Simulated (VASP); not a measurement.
K: single point with LDA

The system is K.

```
CELL_PARAMETERS angstrom
10.46766 0.00000 0.00000
0.00000 10.46766 0.00000
0.00000 0.00000 4.49109
ATOMIC_POSITIONS crystal
K 0.00000 0.00000 0.00000
```

- Program: VASP 6.6.1
- Task: single point
- Functional: LDA
- Potentials or basis: VASP PAW LDA potentials, release 64 (K_sv)
- Cutoff: 500 eV
- k mesh: 3 × 3 × 6
- Occupations: fermi-dirac, width 0.1 eV
- Spin: no spin polarisation
- Dipole correction: no
- Further INCAR settings: ALGO = Normal; EDIFF = 1e-06; NBANDS = 10

```json
{"Pressure": "-0.1 GPa", "Band gap on the k mesh": "zero (an odd number of electrons rules out a gap without spin polarisation)"}
```

Stress tensor (GPa, compression positive):
```
 0.00  0.00  0.00
 0.00  0.00  0.00
 0.00  0.00 -0.19
```

Levels at points of the mesh, in eV from the Fermi level:
```
           k point  band 1  band 2  band 3  band 4  band 5  band 6  band 7  band 8
(0.00, 0.00, 0.00)  -32.35  -16.06  -16.06  -15.99   -0.63    1.39    1.39    1.88
(0.00, 0.00, 0.50)  -32.34  -16.06  -16.06  -16.05    1.32    1.45    2.36    2.36
```

Wall time 64 s on 1 thread of Intel Xeon 8481C, with other jobs on the host, peak memory 0.38 GiB.
